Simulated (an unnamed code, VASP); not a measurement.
LiH in VASP and in the unnamed code

File POSCAR:

```
LiH
1.0
    0.0000000000      2.0029948335      2.0029948335
    2.0029948335      0.0000000000      2.0029948335
    2.0029948335      2.0029948335      0.0000000000
Li H
1 1
Direct
    0.0000000000      0.0000000000      0.0000000000
    0.5000000000      0.5000000000      0.5000000000
```

INCAR.step1

```
SYSTEM = LiH
PREC = Accurate ; ENCUT = 830
ISMEAR = 0 ; SIGMA = 0.01
LREAL = .FALSE. ; LASPH = .TRUE.
NELM = 120 ; NBANDS = 9
GGA = PE ; ALGO = Normal
EDIFF = 1E-5 ; LWAVE = .TRUE.
LCHARG = .FALSE. ; GGA_COMPAT = .FALSE.
```

File INCAR.step2:

```
SYSTEM = LiH
PREC = Accurate ; ENCUT = 830
EDIFF = 1E-6 ; ISMEAR = 0
SIGMA = 0.01 ; LREAL = .FALSE.
LASPH = .TRUE. ; NELM = 120
ALGO = Normal ; ISIF = 2
LWAVE = .FALSE. ; LCHARG = .FALSE.
METAGGA = R2SCAN ; LMIXTAU = .TRUE.
NBANDS = 9 ; ISTART = 1
GGA_COMPAT = .FALSE.
```

File KPOINTS:

```
regular mesh
0
G
  8 8 8
  0 0 0
```

Input for the unnamed code:

```yaml
crystal:
  lattice:
    - [0.0, 2.0029948335, 2.0029948335]
    - [2.0029948335, 0.0, 2.0029948335]
    - [2.0029948335, 2.0029948335, 0.0]
  atoms:
    - { symbol: Li, position: [0.0, 0.0, 0.0] }
    - { symbol: H, position: [0.5, 0.5, 0.5] }
kpoints:
  mp_grid: { grid: [8, 8, 8] }
hamiltonian:
  xc: r2scan
scf:
  occupations: { method: fixed }
  n_extra_bands: 4
output:
  forces: true
  stress: true
  eigenvalues: true
basis:
  ecutwfc: 600
```

Alike in both runs: task single point; functional r2SCAN; k mesh 8 × 8 × 8; no spin polarisation.

|  | VASP | unnamed code |
| --- | --- | --- |
| version | VASP 6.6.1 | unnamed code |
| potentials or method | VASP PAW PBE potentials, release 64 (Li_sv, H) | plane waves |
| plane-wave cutoff (eV) | 830 | 600 |
| occupations | gaussian, width 0.01 eV | fixed |
| valence electrons in the cell | 4 | 4 |

|  | VASP | unnamed code | unnamed code less VASP |
| --- | --- | --- | --- |
| gap on the k mesh at the Fermi level (eV) | 3.58 | 3.63 | +0.053 |
| pressure (GPa) | 0.0 | 0.0 | +0.02 |

VASP's potentials were made for PBE, not for r2SCAN.

Run times:

|  | VASP | unnamed code |
| --- | --- | --- |
| wall time | not given | 1.4 s |
| run on | 1 core | 4 threads |
| processor | Intel Xeon (Emerald Rapids) | not recorded |
| launch command | `mpirun -np 1 vasp_std > vasp.out` | `dft run input.yaml --threads 4 --pin off --max-ram 3686MiB --backend cpu --events-out ev --progress --plain --runs-dir out` |

Each run was timed once on a shared host, so it is rough. A run may also have computed things that aren't shown. The unnamed code was a development build.
